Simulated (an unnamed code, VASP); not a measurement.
**One calculation of BeZn5O6, two programs**

File INCAR:

```
ALGO = Normal ; EDIFF = 1E-6
ENCUT = 600 ; GGA = PE
GGA_COMPAT = F ; ISIF = 2
ISMEAR = 0 ; LASPH = T
LCHARG = F ; LREAL = F
LWAVE = F ; NBANDS = 61
NELM = 120 ; PREC = Accurate
SIGMA = 0.1
```

Contents of KPOINTS:

```
k-points
0
Gamma
  6 4 2
```

File POSCAR:

```
BeZn5O6
1.0
    3.1681668500      0.0000000000      0.0000000000
    0.0000000000      4.4804645300      0.0000000000
    0.0000000000      0.0000000000      9.5045005600
Be Zn O
1 5 6
Direct
    0.0000000000      0.0000000000      0.0000000000
    0.0000000000      0.0000000000      0.6666666700
    0.5000000000      0.5000000000      0.8333333300
    0.5000000000      0.5000000000      0.1666666700
    0.0000000000      0.0000000000      0.3333333300
    0.5000000000      0.5000000000      0.5000000000
    0.0000000000      0.5000000000      0.6666666700
    0.5000000000      0.0000000000      0.8333333300
    0.0000000000      0.5000000000      0.0000000000
    0.5000000000      0.0000000000      0.1666666700
    0.0000000000      0.5000000000      0.3333333300
    0.5000000000      0.0000000000      0.5000000000
```

Input for the unnamed code:

```yaml
crystal:
  lattice:
    - [3.16816685, 0.0, 0.0]
    - [0.0, 4.48046453, 0.0]
    - [0.0, 0.0, 9.50450056]
  atoms:
    - { symbol: Be, position: [0.0, 0.0, 0.0] }
    - { symbol: Zn, position: [0.0, 0.0, 0.66666667] }
    - { symbol: Zn, position: [0.5, 0.5, 0.83333333] }
    - { symbol: Zn, position: [0.5, 0.5, 0.16666667] }
    - { symbol: Zn, position: [0.0, 0.0, 0.33333333] }
    - { symbol: Zn, position: [0.5, 0.5, 0.5] }
    - { symbol: O, position: [0.0, 0.5, 0.66666667] }
    - { symbol: O, position: [0.5, 0.0, 0.83333333] }
    - { symbol: O, position: [0.0, 0.5, 0.0] }
    - { symbol: O, position: [0.5, 0.0, 0.16666667] }
    - { symbol: O, position: [0.0, 0.5, 0.33333333] }
    - { symbol: O, position: [0.5, 0.0, 0.5] }
basis:
  ecutwfc: 420
kpoints:
  mp_grid: { grid: [6, 4, 2] }
hamiltonian:
  xc: pbe
scf:
  occupations: { method: gaussian, width: 0.1 }
  lower_state_search: "off"
output:
  forces: true
  stress: true
  eigenvalues: true
```

Alike in both runs: task single point; functional PBE; k mesh 6 × 4 × 2; occupations gaussian, width 0.1 eV; no spin polarisation.

```csv
,VASP,unnamed code
version,VASP 6.6.1,unnamed code
potentials or method,"VASP PAW PBE potentials, release 64 (Be, Zn, O), cutoff 600 eV","scalar-relativistic, plane waves, PAW"
valence electrons in the cell,98,98
```

```csv
,VASP,unnamed code,unnamed code less VASP
gap on the k mesh at the Fermi level (eV),0.41,0.43,+0.022
least direct gap on the mesh (eV),0.53,0.56,+0.022
pressure (GPa),-18.7,-18.9,-0.20
rms of the force components (eV/Å),0.287,0.281,-0.0059
```

Atom by atom the forces differ by 0.006 eV/Å (rms over components).

Time and hardware:

|  | unnamed code | VASP |
| --- | --- | --- |
| wall time | 26 s | not given |
| run on | 1 thread | 1 core |
| processor | Intel Xeon at 2.5 GHz (Skylake/Cascade Lake) | virtual AMD Turin |
| launch command | `dft run input.yaml --threads 1 --pin off --max-ram 2560MiB --backend cpu --events-out ev --progress --plain --runs-dir out` | `mpirun -np 1 vasp_std > vasp.out` |

Each time is that of a single run on a shared host, so it is rough. A run may also have computed things that aren't shown. The unnamed code was a development build.
